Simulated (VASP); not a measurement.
**CsBr: single point with PBE**

Crystal: CsBr.

```
Cs Br
1.0
     4.29971    0.00000    0.00000
     0.00000    4.29971    0.00000
     0.00000    0.00000    4.29971
Cs Br
1 1
Direct
  0.00000 0.00000 0.00000
  0.50000 0.50000 0.50000
```

This cell differs from its parent crystal: volume scaled by 0.94.

* Program: VASP 6.6.1
* Task: single point
* Functional: PBE
* Potentials or basis: VASP PAW PBE potentials, release 64 (Cs_sv, Br)
* Cutoff: 500 eV
* k mesh: 6 × 6 × 6
* Occupations: gaussian, width 0.02 eV
* Spin: no spin polarisation
* Dipole correction: no
* Further INCAR settings: ALGO = Normal; EDIFF = 1e-06; NBANDS = 15

```
Pressure               : 0.9 GPa
Band gap on the k mesh : 4.48 eV, indirect (the least direct gap lies 3.1 meV higher)
```

Levels at points of the mesh, in eV from the valence-band top:
```tsv
k point	band 5	band 6	band 7	band 8	band 9	band 10	band 11	band 12
(0.00, 0.00, 0.00)	-6.39	0.00	0.00	0.00	4.48	4.92	4.92	9.09
(0.50, 0.00, 0.00)	-6.29	-1.31	-0.21	-0.21	5.92	7.26	7.72	8.33
(0.50, 0.50, 0.00)	-6.22	-0.57	-0.57	0.00	5.26	5.50	7.22	7.22
(0.50, 0.50, 0.50)	-6.78	-1.16	-1.16	-1.16	8.28	8.28	8.28	9.13
```

It took 8.8 s on 1 thread of Intel(R) Xeon(R) 6975P-C (Granite Rapids), on a shared host, peak memory 0.18 GiB.

Caveat: spin-orbit coupling is left out, which moves the levels of the heavy elements.
